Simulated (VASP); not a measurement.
# Zr3WS2 (an interface model) in VASP: single point with PBEsol

Aim: the single point of Zr3WS2 (an interface model) with PBEsol.

All numbers are computed with VASP 6.6.1; they aren't measurements. Logs are shortened: lines on timing, memory, paths and dates and some standing lists are left out, and cuts for length are marked.

## 1. The cell of the first run

The cell holds layers of an interface, 6 atoms: a = 3.146 Å, b = 3.146 Å, c = 25.446 Å, α = 90.00°, β = 90.00°, γ = 120.00°.

## 2. Single point, PBEsol

Input file INCAR:

```
PREC     = Accurate       # precision mode
ENCUT    = 400            # plane-wave cutoff, eV
EDIFF    = 1E-6           # SCF threshold, eV
ISMEAR   = 1              # smearing method
SIGMA    = 0.1            # smearing width, eV
LREAL    = F              # projectors in reciprocal space
LASPH    = T              # aspherical terms in the spheres
NELM     = 120            # most SCF steps
ALGO     = Normal         # electronic algorithm
ISIF     = 2              # what is computed and relaxed
LWAVE    = F              # write WAVECAR
LCHARG   = T              # write CHGCAR
LDIPOL   = T            
IDIPOL   = 3            
DIPOL    = 0.5 0.5 0.508
GGA      = PS             # functional
LELF     = T              # ELF
LVHAR    = T            
LVACPOTAV= T            
NBANDS   = 40             # bands
GGA_COMPAT= F            
NELMDL   = -8
```

Input file KPOINTS:

```
regular mesh
0
Gamma
  8 8 1
```

Input file POSCAR:

```
Zr3WS2
1.0
    3.1458461156      0.0000000000      0.0000000000
   -1.5729230578      2.7243826525      0.0000000000
    0.0000000000      0.0000000000     25.4460974906
Zr S W
3 2 1
Direct
    0.3333333333      0.6666666667      0.2750912985
    0.6666666667      0.3333333333      0.3718364945
    0.3333333333      0.6666666667      0.4743829765
    0.3333333333      0.6666666667      0.5787351625
    0.3333333333      0.6666666667      0.7032414057
    1.0000000000      0.0000000000      0.6417408415
```

Potentials or basis: VASP PAW PBE potentials, release 64 (Zr_sv, S, W_sv).

On the command line:

```
$ cat potpaw_PBE.64/Zr_sv/POTCAR potpaw_PBE.64/S/POTCAR potpaw_PBE.64/W_sv/POTCAR > POTCAR
$ mpirun -np 1 vasp_std > vasp.out
```

OUTCAR:

```text
PREC = Accurate
   ENCUT = 400
   EDIFF = 1E-6
   ISMEAR = 1
   LREAL = F
   LASPH = T
   NELM = 120
   ISIF = 2
   GGA = PS
   NELMDL = -8

 ion  position               nearest neighbor table
   1  0.333  0.667  0.275-   2 3.06   2 3.06   2 3.06
   2  0.667  0.333  0.372-   1 3.06   1 3.06   1 3.06   3 3.18   3 3.18   3 3.18
   3  0.333  0.667  0.474-   4 2.66   2 3.18   2 3.18   2 3.18
   4  0.333  0.667  0.579-   6 2.42   6 2.42   6 2.42   3 2.66
   5  0.333  0.667  0.703-   6 2.40   6 2.40   6 2.40
   6  0.000  0.000  0.642-   5 2.40   5 2.40   5 2.40   4 2.42   4 2.42   4 2.42

  LATTYP: Found a hexagonal cell.
 ALAT       =     3.1458461156
 C/A-ratio  =     8.0887928257

  Lattice vectors:

 A1 = (   3.1458461156,   0.0000000000,   0.0000000000)
 A2 = (  -1.5729230578,   2.7243826525,   0.0000000000)
 A3 = (   0.0000000000,   0.0000000000,  25.4460974906)

Analysis of symmetry for initial positions (statically):
=====================================================================
 Subroutine PRICEL returns:
 Original cell was already a primitive cell.

 Routine SETGRP: Setting up the symmetry group for a
 hexagonal supercell.

 Subroutine GETGRP returns: Found  6 space group operations
 (whereof  6 operations were pure point group operations)
 out of a pool of 24 trial point group operations.

The static configuration has the point symmetry C_3v.

Analysis of symmetry for dynamics (positions and initial velocities):
=====================================================================
 Subroutine PRICEL returns:
 Original cell was already a primitive cell.

 Routine SETGRP: Setting up the symmetry group for a
 hexagonal supercell.

 Subroutine GETGRP returns: Found  6 space group operations
 (whereof  6 operations were pure point group operations)
 out of a pool of 24 trial point group operations.

The dynamic configuration has the point symmetry C_3v.

 Subroutine INISYM returns: Found  6 space group operations
 (whereof  6 operations are pure point group operations),
 and found     1 'primitive' translations

----------------------------------------------------------------------------------------

                                     Primitive cell

  volume of cell :     218.0855

  direct lattice vectors                    reciprocal lattice vectors
     3.145846116  0.000000000  0.000000000     0.317879503  0.183527817  0.000000000
    -1.572923058  2.724382653  0.000000000     0.000000000  0.367055633  0.000000000
     0.000000000  0.000000000 25.446097491     0.000000000  0.000000000  0.039298757

  length of vectors
     3.145846116  3.145846116 25.446097491     0.367055633  0.367055633  0.039298757

  position of ions in fractional coordinates (direct lattice)
     0.333333333  0.666666667  0.275091299
     0.666666667  0.333333333  0.371836495
     0.333333333  0.666666667  0.474382977
     0.333333333  0.666666667  0.578735163
     0.333333333  0.666666667  0.703241406
     0.000000000  0.000000000  0.641740842

  ion indices of the primitive-cell ions
   primitive index   ion index
                 1           1
                 2           2
                 3           3
                 4           4
                 5           5
                 6           6

----------------------------------------------------------------------------------------

 KPOINTS: regular mesh

Automatic generation of k-mesh.
 Grid dimensions read from file:
 generate k-points for:    8    8    1

 Generating k-lattice:

  Cartesian coordinates                     Fractional coordinates (reciprocal lattice)
     0.039734938  0.022940977  0.000000000     0.125000000  0.000000000  0.000000000
     0.000000000  0.045881954  0.000000000     0.000000000  0.125000000  0.000000000
     0.000000000  0.000000000  0.039298757     0.000000000  0.000000000  1.000000000

  Length of vectors
     0.045881954  0.045881954  0.039298757

  Shift w.r.t. Gamma in fractional coordinates (k-lattice)
     0.000000000  0.000000000  0.000000000

 Subroutine IBZKPT returns following result:
 ===========================================

 Found     10 irreducible k-points:

 Following reciprocal coordinates:
            Coordinates               Weight
  0.000000  0.000000  0.000000      1.000000
  0.125000 -0.000000  0.000000      6.000000
  0.250000 -0.000000  0.000000      6.000000
  0.375000 -0.000000  0.000000      6.000000
  0.500000 -0.000000  0.000000      3.000000
  0.125000  0.125000  0.000000      6.000000
  0.250000  0.125000  0.000000     12.000000
  0.375000  0.125000  0.000000     12.000000
  0.250000  0.250000  0.000000      6.000000
  0.375000  0.250000  0.000000      6.000000
   k-points           NKPTS =     10   k-points in BZ     NKDIM =     10   number of bands    NBANDS=     40
   number of dos      NEDOS =    301   number of ions     NIONS =      6
   total plane-waves  NPLWV =  96768
   dimension x,y,z NGX =    24 NGY =   24 NGZ =  168
   dimension x,y,z NGXF=    48 NGYF=   48 NGZF=  336
   ions per type =               3   2   1
   NGX,Y,Z   is equivalent  to a cutoff of  12.68, 12.68, 10.98 a.u.
   NGXF,Y,Z  is equivalent  to a cutoff of  25.37, 25.37, 21.95 a.u.
 SYSTEM =  unknown system
   PREC   = accura    normal or accurate (medium, high low for compatibility)
   ISTART =      0    job   : 0-new  1-cont  2-samecut
   ICHARG =      2    charge: 1-file 2-atom 10-const
   ISPIN  =      1    spin polarized calculation?
   LNONCOLLINEAR =      F non collinear calculations
   LSORBIT =      F    spin-orbit coupling
   LASPH  =      T    aspherical Exc in radial PAW
   ENCUT  =  400.0 eV  29.40 Ry    5.42 a.u.   5.13  5.13 41.50*2*pi/ulx,y,z
   NELM   =    120;   NELMIN=  2; NELMDL= -8     # of ELM steps
   EDIFF  = 0.1E-05   stopping-criterion for ELM
   LREAL  =      F    real-space projection
   EDIFFG = 0.1E-04   stopping-criterion for IOM
   NSW    =      0    number of steps for IOM
   IBRION =     -1    ionic relax: 0-MD 1-quasi-New 2-CG
   NFREE  =      0    steps in history (QN), initial steepest desc. (CG)
   ISIF   =      2    stress and relaxation
   ISYM   =      2    0-nonsym 1-usesym 2-fastsym
   POTIM  = 0.5000    time-step for ionic-motion
   TEBEG  =    0.0;   TEEND  =   0.0 temperature during run
   PSTRESS=    0.0 pullay stress
   NELECT =      62.0000    total number of electrons
   NUPDOWN=      -1.0000    fix difference up-down
   EMIN   =  10.00;   EMAX   =-10.00  energy-range for DOS
   EFERMI =   0.00;   METHOD = LEGACY
   ISMEAR =     1;   SIGMA  =   0.10  broadening in eV -4-tet -1-fermi 0-gaus
   EFERMI_NEDOS =   21; number of points for ismear=-14 and -15
   IALGO  =     38    algorithm
   IMIX   =      4    mixing-type and parameters
     AMIX     =   0.40;   BMIX     =  1.00
     AMIX_MAG =   1.60;   BMIX_MAG =  1.00
  volume/ion in A,a.u.               =      36.35       245.29
  Fermi-wavevector in a.u.,A,eV,Ry     =   1.076456  2.034208 15.765867  1.158759
  Thomas-Fermi vector in A             =   2.212341
   LORBIT       =      0    0 simple, 1 ext, 2 COOP (PROOUT), +10 PAW based schemes
   GGA     = PS    functional components
   LHFCALC =     F    Hartree Fock is set to
   AEXX    =    0.0000 exact exchange contribution
   IVDW    =     0    specifies the selected vdW correction
   LEPSILON=     F    determine dielectric tensor
   LRPA    =     F    only Hartree local field effects (RPA)
 non-spin polarized calculation
 Methfessel and Paxton  Order N= 1 SIGMA  =   0.10
  energy-cutoff  :      400.00
  volume of cell :      218.09
 maximum number of plane-waves:      3981
 NGX is ok and might be reduce to    24
   NGX = 11   NGY = 11   NGZ = 83

 dipolmoment           0.000000      0.000000     -0.006682 electrons x Angstroem

 number of electron      61.9999996 magnetization

 dipolmoment           0.000000      0.000000      0.006213 electrons x Angstroem

 Free energy of the ion-electron system (eV)
  ---------------------------------------------------
  ext. energy  EPLUGINS =         0.00000000
  ---------------------------------------------------
  free energy    TOTEN  =       -51.26823357 eV

  energy without entropy =      -51.27113393  energy(sigma->0) =      -51.26920036

 E-fermi :   2.8117     XC(G=0):  -6.7333

 val. band max:        2.8044795520   @ k =   0.2500  -0.0000   0.0000
 cond. band min:       2.8239797223   @ k =   0.0000   0.0000   0.0000
 fundamental gap:      0.0195001703
 Fermi energy:         2.8117124621

 k-point     1 :       0.0000    0.0000    0.0000
  band No.  band energies     occupation
      1     -72.2607      2.00000
      2     -45.7656      2.00000
      3     -45.6797      2.00000
      4     -45.3371      2.00000
      5     -36.5214      2.00000
      6     -36.3560      2.00000
[... 32 lines left out ...]
     39       4.4020     -0.00000
     40       4.7088     -0.00000

 k-point     2 :       0.1250   -0.0000    0.0000
  band No.  band energies     occupation
      1     -72.2578      2.00000
      2     -45.7474      2.00000
      3     -45.6623      2.00000
      4     -45.3215      2.00000
      5     -36.5111      2.00000
      6     -36.4128      2.00000
[... 32 lines left out ...]
     39       4.4230     -0.00000
     40       4.7938     -0.00000

 k-point     3 :       0.2500   -0.0000    0.0000
  band No.  band energies     occupation
      1     -72.2507      2.00000
      2     -45.7032      2.00000
      3     -45.6199      2.00000
      4     -45.2837      2.00000
      5     -36.5479      2.00000
      6     -36.4861      2.00000
[... 251 lines left out ...]
  band No.  band energies     occupation
      1     -72.2407      2.00000
      2     -45.6400      2.00000
      3     -45.5591      2.00000
      4     -45.2297      2.00000
      5     -36.6643      2.00000
      6     -36.5174      2.00000
[... 32 lines left out ...]
     39       5.2603      0.00000
     40       6.0293      0.00000

 k-point    10 :       0.3750    0.2500    0.0000
  band No.  band energies     occupation
      1     -72.2386      2.00000
      2     -45.6268      2.00000
      3     -45.5464      2.00000
      4     -45.2185      2.00000
      5     -36.6684      2.00000
      6     -36.5613      2.00000
[... 32 lines left out ...]
     39       5.4013      0.00000
     40       6.4574      0.00000

------------------------ aborting loop because EDIFF is reached ----------------------------------------

  FORCE on cell =-STRESS in cart. coord.  units (eV):
  Direction    XX          YY          ZZ          XY          YZ          ZX
  --------------------------------------------------------------------------------------
  -------------------------------------------------------------------------------------
  Total       -1.3481609     -1.3481609      0.2068135     -0.0000000      0.0000000      0.0000000
  in kB       -9.9043397     -9.9043397      1.5193671     -0.0000000      0.0000000      0.0000000
  external PRESSURE =      -6.0964374 kB  Pullay stress =       0.0000000 kB

 VOLUME and BASIS-vectors are now :
 -----------------------------------------------------------------------------
  energy-cutoff  :      400.00
  volume of cell :      218.09
      direct lattice vectors                 reciprocal lattice vectors
     3.145846116  0.000000000  0.000000000     0.317879503  0.183527817  0.000000000
    -1.572923058  2.724382653  0.000000000     0.000000000  0.367055633  0.000000000
     0.000000000  0.000000000 25.446097491     0.000000000  0.000000000  0.039298757

 POSITION                                       TOTAL-FORCE (eV/Angst)
 -----------------------------------------------------------------------------------
     -0.00000      1.81626      7.00000        -0.000000      0.000000     -0.039140
      1.57292      0.90813      9.46179         0.000000     -0.000000      0.011992
     -0.00000      1.81626     12.07120         0.000000     -0.000000     -0.017313
     -0.00000      1.81626     14.72655        -0.000000      0.000000     -0.018063
     -0.00000      1.81626     17.89475        -0.000000      0.000000     -0.020683
      0.00000      0.00000     16.32980        -0.000000      0.000000      0.083208
 -----------------------------------------------------------------------------------
    total drift:                                0.000000     -0.000000      0.000076

  FREE ENERGIE OF THE ION-ELECTRON SYSTEM (eV)
  ---------------------------------------------------
  free  energy   TOTEN  =       -51.2682335675 eV

  energy  without entropy=      -51.2711339309  energy(sigma->0) =      -51.26920036

 vacuum level on the upper side and lower side of the slab         7.345         7.212
```

It took 3.5 min on 1 thread of Intel Xeon (Emerald Rapids), shared host; peak memory 0.33 GiB.

What came out:

| Property | Result |
| --- | --- |
| Free energy | -51.2682 eV |
| Largest force | 0.083 eV/Å |
| Band gap on the k mesh | zero (bands 31 and 32 overlap by 1.18 eV) |

Forces in eV/Å, atoms in the order of the input:
```
Zr   0.000  0.000 -0.039
Zr   0.000  0.000  0.012
Zr   0.000  0.000 -0.017
S    0.000  0.000 -0.018
S    0.000  0.000 -0.021
W    0.000  0.000  0.083
```

Levels at points of the mesh, in eV from the Fermi level:
```
           k point  band 28  band 29  band 30  band 31  band 32  band 33  band 34  band 35
(0.00, 0.00, 0.00)    -1.63     0.01     0.74     1.06     1.06     1.16     1.18     1.18
(0.50, 0.00, 0.00)    -2.24    -1.45    -0.87    -0.07     1.12     1.33     1.63     1.79
```

Caveat: the PAW data sets were made with another functional, which shifts forces and pressure a little; spin-orbit coupling is left out, which moves the levels of the heavy elements.
